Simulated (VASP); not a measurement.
**GeSeO: single point with r2SCAN**

GeSeO, a slab with vacuum:

```xyz
3
Lattice="3.2471 0.0000 0.0000 -1.6235 2.8120 0.0000 0.0000 0.0000 28.8412" Properties=species:S:1:pos:R:3 pbc="T T T"
Ge    0.0000    0.0000    9.2446
O     0.0000    1.8747   10.1122
Se    1.6235    0.9373    7.6432
```

* Program: VASP 6.6.1
* Task: single point
* Functional: r2SCAN
* Potentials or basis: VASP PAW PBE potentials, release 64 (Ge_d, O, Se)
* Cutoff: 520 eV
* k mesh: 12 × 12 × 1
* Occupations: fermi-dirac, width 0.02 eV
* Spin: no spin polarisation

```
Largest force          : 0.026 eV/Å
Band gap on the k mesh : zero (bands 13 and 14 overlap by 0.33 eV)
```

Forces on the atoms (eV/Å):
```
Ge   0.000  0.000 -0.008
O    0.000  0.000  0.026
Se   0.000  0.000 -0.018
```

Levels at points of the mesh, in eV from the Fermi level:
| k point | band 9 | band 10 | band 11 | band 12 | band 13 | band 14 | band 15 | band 16 | band 17 | band 18 |
| --- | --- | --- | --- | --- | --- | --- | --- | --- | --- | --- |
| (0.00, 0.00, 0.00) | -4.43 | -4.43 | -3.09 | -0.48 | 0.23 | 0.23 | 4.49 | 5.03 | 5.34 | 5.75 |
| (0.50, 0.00, 0.00) | -7.21 | -5.56 | -4.18 | -2.53 | -1.28 | -0.09 | 4.52 | 5.92 | 6.61 | 7.28 |

Wall time 4.9 min on 1 thread of Intel(R) Xeon(R) Platinum 8559C (Emerald Rapids) (shared host), peak memory 0.44 GiB.

Caveat: the PAW data sets were made with another functional, which shifts forces and pressure a little.
